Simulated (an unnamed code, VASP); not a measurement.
# Two plane-wave programs on SiGe

```
Si Ge
1.0
     1.98398    1.17082    6.40034
    -1.94003    1.09470    6.40034
    -0.04395   -2.26552    6.40034
Si Ge
2 2
Direct
  0.44063 0.43691 0.43895
  0.55937 0.56309 0.56105
  0.93956 0.93218 0.93620
  0.06044 0.06782 0.06380
```

Change from the starting cell: shear_xy strain +3.9%.

Alike in both runs: task single point; functional PBE; k mesh 8 × 8 × 8; occupations fermi-dirac, width 0.02 eV; no spin polarisation.

|  | VASP | unnamed code |
| --- | --- | --- |
| version | VASP 6.6.1 | unnamed code |
| potentials or method | VASP PAW PBE potentials, release 64 (Si, Ge_d) | plane waves, PAW |
| plane-wave cutoff (eV) | 520 | 420 |
| valence electrons in the cell | 36 | 36 |

```tsv
	VASP	unnamed code	unnamed code less VASP
pressure (GPa)	2.2	2.3	+0.10
rms of the force components (eV/Å)	0.038	0.038	-0.0003
```

The functional is the same, so the differences come from potentials, cutoffs and numerics.

Run times:

- unnamed code: 10 s of wall time on 4 threads (processor not recorded), started by `dft run input.yaml --threads 4 --pin off --max-ram 3686MiB --backend cpu --events-out ev --progress --plain --runs-dir out`.

Each time is that of a single run on a shared host, so it is rough. A time includes anything else that the run computed. The unnamed code was a development build. These times show the scale of the cost.
